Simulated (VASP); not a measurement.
CrO2, 6 atoms in the cell. Symmetry: P-42_1m, No. 113, tetragonal system. The conventional cell has a = 4.471 Å, b = 4.471 Å, c = 2.995 Å, α = 90.00°, β = 90.00°, γ = 90.00°. Within 2.5 Å of Cr (site symmetry 2mm) lie 6 O at 1.89 to 1.99 Å. Within 2.6 Å of O (site symmetry m) lie 3 Cr at 1.89 to 1.99 Å and 1 O at 2.55 Å. 

| Item | Value |
| --- | --- |
| Program | VASP 6.6.1 |
| Task | relaxation of the atoms |
| Functional | LDA |
| Potentials or basis | VASP PAW LDA potentials, release 64 (Cr_pv, O) |
| Cutoff | 520 eV |
| k mesh | 6 × 6 × 9 |
| Occupations | fermi-dirac, width 0.1 eV |
| Spin | collinear spin, ferromagnetic start |
| Starting moments | [3.0, 3.0, 0.0, 0.0, 0.0, 0.0] μB |
| Hubbard terms | Cr d U = 3.0 eV |
| Dipole correction | no |
| Further INCAR settings | ALGO = Normal; EDIFF = 1e-07; IBRION = 2; EDIFFG = -0.01; NSW = 80 |

Potentials or basis: VASP PAW LDA potentials, release 64 (Cr_pv, O).

Launch:

```bash
$ cat potpaw_LDA.64/Cr_pv/POTCAR potpaw_LDA.64/O/POTCAR > POTCAR
$ mpirun -np 4 vasp_std > vasp.out
```

Hardware: 4 MPI ranks on Intel(R) Xeon(R) Platinum 8488C (Sapphire Rapids), with other jobs on the host.

Estimate the wall time of this run.

It took 3 min on 4 MPI ranks on Intel(R) Xeon(R) Platinum 8488C (Sapphire Rapids), on a shared host, peak memory 0.25 GiB a rank. Counts: scf iterations 64, k points 50, ion steps 6.
